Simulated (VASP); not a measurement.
# FeO (rocksalt type) (Fm-3m) in VASP: a series of runs

FeO (rocksalt type) is run at these levels: PBE; tasks: electric field gradients.

Program: VASP 6.6.1. These are calculated values, not measurements. Logs are shortened: lines on timing, memory, paths and dates and some standing lists are left out, and cuts for length are marked.

## 1. The cell of the first run

The structure is cubic, space group Fm-3m (No. 225). Conventional cell: a = 4.310 Å, b = 4.310 Å, c = 4.310 Å, α = 90.00°, β = 90.00°, γ = 90.00°. Within 2.9 Å of Fe (site symmetry m-3m) lie 6 O at 2.15 Å. O (site symmetry m-3m) has 6 Fe at 2.15 Å within 2.9 Å.

## 2. Electric field gradients, PBE, collinear spin, ferromagnetic start

Input file INCAR:

```
SYSTEM = FeO
  PREC = Accurate
  ENCUT = 520
  EDIFF = 1E-8
  ISMEAR = -1
  SIGMA = 0.08
  LREAL = .False.
  LASPH = .True.
  NELM = 150
  ALGO = Normal
  ISIF = 2
  LWAVE = .False.
  LCHARG = .False.
  ISPIN = 2
  MAGMOM = 3 0
  LORBIT = 11
  LMAXMIX = 4
  GGA = PE
  LEFG = .True.
  NBANDS = 18
```

Input file KPOINTS:

```
regular mesh
0
Gamma
  16 16 16
  0 0 0
```

Input file POSCAR:

```
FeO
1.0
    0.0000000000      2.1549565999      2.1549565999
    2.1549565999      0.0000000000      2.1549565999
    2.1549565999      2.1549565999      0.0000000000
Fe O
1 1
Direct
    0.0000000000      0.0000000000      0.0000000000
    0.5000000000      0.5000000000      0.5000000000
```

Potentials or basis: VASP PAW PBE potentials, release 64 (Fe, O).

On the command line:

```
$ cat potpaw_PBE.64/Fe/POTCAR potpaw_PBE.64/O/POTCAR > POTCAR
$ mpirun -np 1 vasp_std > vasp.out
```

OUTCAR:

```text
SYSTEM = FeO
   PREC = Accurate
   ENCUT = 520
   EDIFF = 1E-8
   ISMEAR = -1
   LREAL = .False.
   LASPH = .True.
   NELM = 150
   ISIF = 2
   ISPIN = 2
   LORBIT = 11
   GGA = PE

 ion  position               nearest neighbor table
   1  0.000  0.000  0.000-   2 2.15   2 2.15   2 2.15   2 2.15   2 2.15   2 2.15
   2  0.500  0.500  0.500-   1 2.15   1 2.15   1 2.15   1 2.15   1 2.15   1 2.15

  LATTYP: Found a face centered cubic cell.
 ALAT       =     4.3099131998

  Lattice vectors:

 A1 = (   0.0000000000,   2.1549565999,   2.1549565999)
 A2 = (   2.1549565999,   0.0000000000,   2.1549565999)
 A3 = (   2.1549565999,   2.1549565999,   0.0000000000)

Analysis of symmetry for initial positions (statically):
=====================================================================
 Subroutine PRICEL returns:
 Original cell was already a primitive cell.

 Routine SETGRP: Setting up the symmetry group for a
 face centered cubic supercell.

 Subroutine GETGRP returns: Found 48 space group operations
 (whereof 48 operations were pure point group operations)
 out of a pool of 48 trial point group operations.

The static configuration has the point symmetry O_h .

Analysis of symmetry for dynamics (positions and initial velocities):
=====================================================================
 Subroutine PRICEL returns:
 Original cell was already a primitive cell.

 Routine SETGRP: Setting up the symmetry group for a
 face centered cubic supercell.

 Subroutine GETGRP returns: Found 48 space group operations
 (whereof 48 operations were pure point group operations)
 out of a pool of 48 trial point group operations.

The dynamic configuration has the point symmetry O_h .

Analysis of structural, dynamic, and magnetic symmetry:
=====================================================================
 Subroutine PRICEL returns:
 Original cell was already a primitive cell.

 Routine SETGRP: Setting up the symmetry group for a
 face centered cubic supercell.

 Subroutine GETGRP returns: Found 48 space group operations
 (whereof 48 operations were pure point group operations)
 out of a pool of 48 trial point group operations.

The overall configuration has the point symmetry O_h .

[... 154 lines left out ...]
 k-point     1 :       0.0000    0.0000    0.0000
  band No.  band energies     occupation
      1     -14.5191      1.00000
      2       2.3405      1.00000
      3       2.3405      1.00000
      4       2.3405      1.00000
      5       2.4090      1.00000
      6       2.4090      1.00000
[... 493 lines left out ...]
     17      28.3069      0.00000
     18      30.8651      0.00000

 [... further k-points ...]

 spin component 2

 k-point     1 :       0.0000    0.0000    0.0000
  band No.  band energies     occupation
      1     -13.9861      1.00000
      2       2.9673      1.00000
      3       2.9673      1.00000
      4       2.9673      1.00000
      5       5.4771      0.99988
      6       5.4773      0.99988
[... 493 lines left out ...]
     17      29.7333      0.00000
     18      32.0328      0.00000

 [... further k-points ...]
[... 5 lines left out ...]
  --------------------------------------------------------------------------------------
  -------------------------------------------------------------------------------------
  Total        0.0143682      0.0143682      0.0143682      0.0000000      0.0000000      0.0000000
  in kB        1.1501848      1.1501848      1.1501848      0.0000000      0.0000000      0.0000000
  external PRESSURE =       1.1501848 kB  Pullay stress =       0.0000000 kB

 VOLUME and BASIS-vectors are now :
 -----------------------------------------------------------------------------
  energy-cutoff  :      520.00
  volume of cell :       20.01
      direct lattice vectors                 reciprocal lattice vectors
     0.000000000  2.154956600  2.154956600    -0.232023234  0.232023234  0.232023234
     2.154956600  0.000000000  2.154956600     0.232023234 -0.232023234  0.232023234
     2.154956600  2.154956600  0.000000000     0.232023234  0.232023234 -0.232023234

 POSITION                                       TOTAL-FORCE (eV/Angst)
 -----------------------------------------------------------------------------------
      0.00000      0.00000      0.00000        -0.000000     -0.000000     -0.000000
      2.15496      2.15496      2.15496         0.000000      0.000000      0.000000
 -----------------------------------------------------------------------------------
    total drift:                                0.000000     -0.000000      0.000000

  FREE ENERGIE OF THE ION-ELECTRON SYSTEM (eV)
  ---------------------------------------------------
  free  energy   TOTEN  =       -14.9453519190 eV

  energy  without entropy=      -14.9158427783  energy(sigma->0) =      -14.93059735

 Electric field gradients (V/A^2)
---------------------------------------------------------------------
 ion       V_xx      V_yy      V_zz      V_xy      V_xz      V_yz
---------------------------------------------------------------------
   1      -0.000    -0.000    -0.000    -0.001    -0.001    -0.001
   2       0.000     0.000    -0.000    -0.002    -0.002    -0.002
---------------------------------------------------------------------

 Electric field gradients after diagonalization (V/A^2)
 (convention: |V_zz| > |V_xx| > |V_yy|)
----------------------------------------------------------------------
 ion       V_xx      V_yy      V_zz     asymmetry (V_yy - V_xx)/ V_zz
----------------------------------------------------------------------
   1       0.001     0.001    -0.002       0.000
   2       0.002     0.002    -0.004       0.000
----------------------------------------------------------------------

           NMR quadrupolar parameters

 Cq : quadrupolar parameter    Cq=e*Q*V_zz/h
 eta: asymmetry parameters     (V_yy - V_xx)/ V_zz
 Q  : nuclear electric quadrupole moment in mb (millibarn)
----------------------------------------------------------------------
 ion       Cq(MHz)       eta       Q (mb)
----------------------------------------------------------------------
   1      -0.000       0.000       1.000
   2      -0.000       0.000       1.000
----------------------------------------------------------------------

 total charge

# of ion       s       p       d       tot
------------------------------------------
    1        0.287   0.359   6.087   6.733
    2        1.556   3.438   0.000   4.994
--------------------------------------------------
tot          1.844   3.797   6.087  11.727

 magnetization (x)

# of ion       s       p       d       tot
------------------------------------------
    1        0.027   0.021   3.569   3.617
    2        0.030   0.271   0.000   0.301
--------------------------------------------------
tot          0.057   0.293   3.569   3.918
```

stdout:

```text
POSCAR found type information on POSCAR FeO
 POSCAR found :  2 types and       2 ions
 scaLAPACK will be used
 LDA part: xc-table for (Slater+PW92), standard interpolation
 POSCAR, INCAR and KPOINTS ok, starting setup
 FFT: planning ... GRIDC
 FFT: planning ... GRID_SOFT
 FFT: planning ... GRID
 WAVECAR not read
 entering main loop
ion   1

ion   2
```

Run time: 2.1 min. Hardware: 1 thread of AMD EPYC 7R13 (Zen 3), shared host; peak memory 0.18 GiB.

What came out:

```
Free energy                                           : -14.9454 eV
Pressure                                              : 0.1 GPa
Band gap on the k mesh                                : zero (filled and empty bands overlap)
Net moment                                            : 4.00 μB per cell
Site moments                                          : Fe +3.62; O +0.30 μB
Valence electrons inside the program's atomic spheres : Fe 6.73; O 4.99
```

Caveat: without QUAD_EFG the Cq values of the log hold for a quadrupole moment of 1 mb, not for the nuclei; a cell with one magnetic atom can't hold antiferromagnetic order, which such compounds often take; semilocal functionals often make such compounds metallic where correlation or magnetic order opens a gap, which also shifts bond lengths. With open d or f shells a metallic result of PBE can be an artefact of self-interaction; +U or a hybrid may open a gap.

## 3. Electric field gradients, PBE, collinear spin, ferromagnetic start (volume scaled by 1.03)

Input file INCAR:

```
PREC = Accurate
ENCUT = 520
EDIFF = 1E-8
ISMEAR = -1
SIGMA = 0.08
LREAL = F
LASPH = T
NELM = 150
ALGO = Normal
ISIF = 2
LWAVE = F
LCHARG = F
ISPIN = 2
MAGMOM = 3 0
LORBIT = 11
LMAXMIX = 4
GGA = PE
LEFG = T
NBANDS = 18
```

Input file KPOINTS:

```
Automatic mesh
0
Gamma
  16 16 16
```

Input file POSCAR:

```
FeO
1.0
    0.0000000000      2.1762941916      2.1762941916
    2.1762941916      0.0000000000      2.1762941916
    2.1762941916      2.1762941916      0.0000000000
Fe O
1 1
Direct
    0.0000000000      0.0000000000      0.0000000000
    0.5000000000      0.5000000000      0.5000000000
```

Potentials or basis: VASP PAW PBE potentials, release 64 (Fe, O).

On the command line:

```
$ cat potpaw_PBE.64/Fe/POTCAR potpaw_PBE.64/O/POTCAR > POTCAR
$ mpirun -np 1 vasp_std > vasp.out
```

OUTCAR:

```text
PREC = Accurate
   ENCUT = 520
   EDIFF = 1E-8
   ISMEAR = -1
   LREAL = F
   LASPH = T
   NELM = 150
   ISIF = 2
   ISPIN = 2
   LORBIT = 11
   GGA = PE

 ion  position               nearest neighbor table
   1  0.000  0.000  0.000-   2 2.18   2 2.18   2 2.18   2 2.18   2 2.18   2 2.18
   2  0.500  0.500  0.500-   1 2.18   1 2.18   1 2.18   1 2.18   1 2.18   1 2.18

  LATTYP: Found a face centered cubic cell.
 ALAT       =     4.3525883832

  Lattice vectors:

 A1 = (   0.0000000000,   2.1762941916,   2.1762941916)
 A2 = (   2.1762941916,   0.0000000000,   2.1762941916)
 A3 = (   2.1762941916,   2.1762941916,   0.0000000000)

Analysis of symmetry for initial positions (statically):
=====================================================================
 Subroutine PRICEL returns:
 Original cell was already a primitive cell.

 Routine SETGRP: Setting up the symmetry group for a
[... 1227 lines left out ...]
 -----------------------------------------------------------------------------------
    total drift:                                0.000000     -0.000000      0.000000

  FREE ENERGIE OF THE ION-ELECTRON SYSTEM (eV)
  ---------------------------------------------------
  free  energy   TOTEN  =       -14.9365264097 eV

  energy  without entropy=      -14.9055048676  energy(sigma->0) =      -14.92101564

 Electric field gradients (V/A^2)
---------------------------------------------------------------------
 ion       V_xx      V_yy      V_zz      V_xy      V_xz      V_yz
---------------------------------------------------------------------
   1      -0.000     0.000    -0.000    -0.002    -0.002    -0.002
   2       0.000    -0.000     0.000    -0.001    -0.001    -0.001
---------------------------------------------------------------------

 Electric field gradients after diagonalization (V/A^2)
 (convention: |V_zz| > |V_xx| > |V_yy|)
----------------------------------------------------------------------
 ion       V_xx      V_yy      V_zz     asymmetry (V_yy - V_xx)/ V_zz
----------------------------------------------------------------------
   1       0.002     0.002    -0.003       0.000
   2       0.001     0.001    -0.003       0.000
----------------------------------------------------------------------

           NMR quadrupolar parameters

 Cq : quadrupolar parameter    Cq=e*Q*V_zz/h
 eta: asymmetry parameters     (V_yy - V_xx)/ V_zz
 Q  : nuclear electric quadrupole moment in mb (millibarn)
----------------------------------------------------------------------
 ion       Cq(MHz)       eta       Q (mb)
----------------------------------------------------------------------
   1      -0.000       0.000       1.000
   2      -0.000       0.000       1.000
----------------------------------------------------------------------

 total charge

# of ion       s       p       d       tot
------------------------------------------
    1        0.280   0.339   6.067   6.686
    2        1.556   3.422   0.000   4.979
--------------------------------------------------
tot          1.836   3.761   6.067  11.665

 magnetization (x)

# of ion       s       p       d       tot
------------------------------------------
    1        0.027   0.021   3.574   3.622
    2        0.029   0.267   0.000   0.296
--------------------------------------------------
tot          0.056   0.287   3.574   3.917
```

OSZICAR:

```text
N       E                     dE             d eps       ncg     rms          rms(c)
DAV:   1     0.694574068688E+02    0.69457E+02   -0.67169E+03 11144   0.893E+02
DAV:   2    -0.126651847938E+02   -0.82123E+02   -0.69897E+02 10712   0.203E+02
DAV:   3    -0.173753386736E+02   -0.47102E+01   -0.45627E+01 12142   0.522E+01
DAV:   4    -0.174106631522E+02   -0.35324E-01   -0.35307E-01 12742   0.433E+00
DAV:   5    -0.174109094973E+02   -0.24635E-03   -0.24633E-03 12500   0.376E-01    0.173E+01
DAV:   6    -0.156864171409E+02    0.17245E+01   -0.16111E+01 13958   0.562E+01    0.203E+01
DAV:   7    -0.149763111419E+02    0.71011E+00   -0.35496E+00 13640   0.349E+01    0.908E+00
DAV:   8    -0.149560992475E+02    0.20212E-01   -0.18850E-01 13238   0.449E+00    0.511E+00
DAV:   9    -0.149413621020E+02    0.14737E-01   -0.84846E-02 16408   0.454E+00    0.116E+00
DAV:  10    -0.149362941806E+02    0.50679E-02   -0.23786E-02 14482   0.307E+00    0.161E-01
DAV:  11    -0.149364988468E+02   -0.20467E-03   -0.30775E-03 13218   0.504E-01    0.652E-02
DAV:  12    -0.149365067579E+02   -0.79111E-05   -0.51885E-05 13224   0.651E-02    0.455E-02
DAV:  13    -0.149365233801E+02   -0.16622E-04   -0.24543E-05 14148   0.545E-02    0.167E-02
DAV:  14    -0.149365268923E+02   -0.35122E-05   -0.41968E-06 11670   0.176E-02    0.778E-03
DAV:  15    -0.149365264991E+02    0.39323E-06   -0.71449E-07 14646   0.842E-03    0.310E-03
DAV:  16    -0.149365264146E+02    0.84459E-07   -0.29107E-07 14472   0.716E-03    0.166E-03
DAV:  17    -0.149365264097E+02    0.49131E-08   -0.78607E-08 13664   0.272E-03
   1 F= -.14936526E+02 E0= -.14921016E+02  d E =-.310215E-01  mag=     4.0002
```

Wall time 1.9 min (1 thread of AMD EPYC 7R13 (Zen 3), shared host); peak memory 0.18 GiB.

What came out:

- Free energy: -14.9365 eV
- Pressure: -5.0 GPa
- Band gap on the k mesh: zero (filled and empty bands overlap)
- Net moment: 4.00 μB per cell
- Site moments: Fe +3.62; O +0.30 μB
- Valence electrons inside the program's atomic spheres: Fe 6.69; O 4.98

Caveat: without QUAD_EFG the Cq values of the log hold for a quadrupole moment of 1 mb, not for the nuclei; a cell with one magnetic atom can't hold antiferromagnetic order, which such compounds often take; semilocal functionals often make such compounds metallic where correlation or magnetic order opens a gap, which also shifts bond lengths.

(Part 1 of 2 ends here.)
